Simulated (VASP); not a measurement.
A run of VASP 6.6.1:

Contents of INCAR:

```
PREC = Accurate
ENCUT = 520
EDIFF = 1E-6
ISMEAR = 0
SIGMA = 0.1
LREAL = F
LASPH = T
NELM = 150
ALGO = Normal
ISIF = 2
LWAVE = F
LCHARG = F
ISPIN = 2
MAGMOM = 4.12 0.49
LORBIT = 11
LMAXMIX = 4
GGA = PS
NBANDS = 22
```

KPOINTS

```
regular mesh
0
Gamma
  14 14 12
```

File POSCAR:

```
MnPt
1.0
    2.7902172663      0.0000000000      0.0000000000
    0.0000000000      2.7902172663      0.0000000000
    0.0000000000      0.0000000000      3.5498659932
Mn Pt
1 1
Direct
    0.0000000000      0.0000000000      0.0000000000
    0.5000000000      0.5000000000      0.5000000000
```

Potentials or basis: VASP PAW PBE potentials, release 64 (Mn_pv, Pt).

The run is started by

```console
$ cat potpaw_PBE.64/Mn_pv/POTCAR potpaw_PBE.64/Pt/POTCAR > POTCAR
$ mpirun -np 1 vasp_std > vasp.out
```

Hardware: 1 thread of Intel(R) Xeon(R) 6975P-C (Granite Rapids), on a shared host.

Problem. Estimate the wall time of this run.

Solution. It took 4.4 min on 1 thread of Intel(R) Xeon(R) 6975P-C (Granite Rapids), with other jobs on the host, peak memory 0.34 GiB. Counts: scf iterations 16, k points 252.
